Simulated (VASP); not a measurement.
Runs of VASP 6.6.1 on MgO (CsCl type). The structure is that of space group Pm-3m (No. 221), or close to it. The cells are those of the table. 

```tsv
cell	gap on the mesh (eV)	pressure (GPa)
a = 2.093 Å, 2 atoms	8.60	428.3
a = 2.064 Å, 2 atoms	(b)	495.1
a = 2.292 Å, 2 atoms	7.50	144.7
a = 2.035 Å, 2 atoms	8.95	573.7
a = 2.232 Å, 2 atoms	7.82	205.3
a = 2.128 Å, 2 atoms	(c)	(a)
a = 2.168 Å, 2 atoms	8.17	290.6
```

Alike in all rows: task single point; level r2SCAN; potentials or basis VASP PAW PBE potentials, release 64 (Mg, O); no spin polarisation; k mesh 12 × 12 × 12; cutoff (eV) 660; smearing gaussian 0.01 eV.

Problem. Fill in the values left out.

Solution. (a) 358.5; (b) 8.77; (c) 8.40.

Caveats: the cell stands under pressure; the PAW data sets were made with another functional, which shifts forces and pressure a little.

A k mesh can miss the band edges.

Timing: 7 timed runs behind this (r2SCAN single point; inputs of 2 atoms) needed 30 to 41 s of wall time each (median 32 s), on one MPI rank of Intel Xeon Platinum 8259CL (Skylake/Cascade Lake). The hosts were shared, so the times are rough.
